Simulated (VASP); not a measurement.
A run of VASP 6.6.1 is set up as follows.

File INCAR:

```
PREC = Accurate
ENCUT = 600
EDIFF = 1E-6
ISMEAR = -1
SIGMA = 0.05
LREAL = F
LASPH = T
NELM = 200
ALGO = Normal
ISIF = 2
LWAVE = F
LCHARG = F
GGA = PS
NBANDS = 33
GGA_COMPAT = F
LMAXMIX = 6
```

KPOINTS

```
Automatic mesh
0
Gamma
  6 6 6
```

The input POSCAR:

```
La2ScN3
1.0
    3.6275812528      0.0001568697     -0.4219895589
   -0.0450947110      3.6590407769     -0.3874617609
   -0.9527816984     -1.0558276901      7.6128498118
La Sc N
2 1 3
Direct
   -0.1760374724      0.1071081422      0.0682528533
    0.5067836060     -0.2100812806      0.4339063817
    1.1653569979      0.4799053985      0.7510882289
    0.3158758127      0.5558296601      0.0522043746
    0.6652914695      0.7988885454      0.7510806411
    0.0147910009      0.2546271476      0.4500406796
```

Potentials or basis: VASP PAW PBE potentials, release 64 (La, Sc_sv, N).

The run is started by

```sh
$ cat potpaw_PBE.64/La/POTCAR potpaw_PBE.64/Sc_sv/POTCAR potpaw_PBE.64/N/POTCAR > POTCAR
$ mpirun -np 1 vasp_std > vasp.out
```

(1) Estimate the pressure.

(2) Estimate the largest force.

Results:

(1) 0.0 GPa.

(2) 0.047 eV/Å.

Caveat: the PAW data sets were made with another functional, which shifts forces and pressure a little.

The PBEsol single point behind this (6 atoms in its input) took 12 min (wall time) on one MPI rank of virtual AMD Turin. The host was shared, so the time is rough.
